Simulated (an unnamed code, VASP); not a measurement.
# Two plane-wave programs on Cu

Contents of INCAR:

```
ALGO     = Normal         # electronic algorithm
EDIFF    = 1E-6           # SCF threshold, eV
ENCUT    = 520            # plane-wave cutoff, eV
ISIF     = 2              # what is computed and relaxed
ISMEAR   = 0              # smearing method
LASPH    = T              # aspherical terms in the spheres
LCHARG   = F              # write CHGCAR
LREAL    = F              # projectors in reciprocal space
LWAVE    = F              # write WAVECAR
NBANDS   = 12             # bands
NELM     = 60             # most SCF steps
PREC     = Accurate       # precision mode
SIGMA    = 0.15           # smearing width, eV
```

The input KPOINTS:

```
k-points
0
Gamma
  24 24 24
```

File POSCAR:

```
Cu
1.0
   -1.4451972363      1.4451972363      1.2035602584
    1.4451972363     -1.4451972363      1.2035602584
    1.4451972363      1.4451972363     -1.2035602584
Cu
1
Direct
    0.0000000000      0.0000000000      0.0000000000
```

Input for the unnamed code:

```yaml
crystal:
  lattice:
    - [-1.4451972363, 1.4451972363, 1.2035602584]
    - [1.4451972363, -1.4451972363, 1.2035602584]
    - [1.4451972363, 1.4451972363, -1.2035602584]
  atoms:
    - { symbol: Cu, position: [0.0, 0.0, 0.0] }
basis:
  ecutwfc: 520.0
kpoints:
  mp_grid: { grid: [24, 24, 24] }
hamiltonian:
  xc: lda
  pseudopotentials: { kind: paw, paw: { folder: soft_1 } }
scf:
  occupations: { method: gaussian, width: 0.15 }
output:
  forces: true
  stress: true
  eigenvalues: true
```

Alike in both runs: task single point; functional LDA; k mesh 24 × 24 × 24; occupations gaussian, width 0.15 eV; no spin polarisation.

|  | VASP | unnamed code |
| --- | --- | --- |
| version | VASP 6.6.1 | unnamed code |
| potentials or method | VASP PAW LDA potentials, release 64 (Cu) | scalar-relativistic, plane waves, PAW |
| plane-wave cutoff (eV) | 520 | 520 |
| valence electrons in the cell | 11 | 19 |

The unnamed code gave:

* gap on the k mesh at the Fermi level (eV): none
* pressure (GPa): 20.8
* traceless stress, the component that is largest in VASP (GPa): 8.27

**Question.** What did VASP give for the same quantities?

**Answer.** gap on the k mesh at the Fermi level (eV): none; pressure (GPa): 21.9; traceless stress, the component that is largest in VASP (GPa): 8.37.

The unnamed code warns that its potentials were made for another functional, while VASP's fit it. LDA's correlation is that of Perdew and Zunger in VASP and of Perdew and Wang (1992) in the unnamed code. A gap of «none» marks a metal or a gap that the smearing closes. VASP's potentials hold 11 valence electrons a cell and the unnamed code's 19, so a difference there can come from the potentials and not from the codes.

Time and hardware:

- unnamed code: 4 s of wall time on 1 thread of an AMD EPYC 9R45 (Zen 5), started by `dft run input.yaml --threads 1 --pin off --max-ram 2048MiB --backend cpu --events-out ev --progress --plain --runs-dir out`.

Each time is that of a single run on a host shared with other jobs, which can slow it. A time includes anything else that the run computed. The unnamed code was a development build. These times show the scale of the cost.
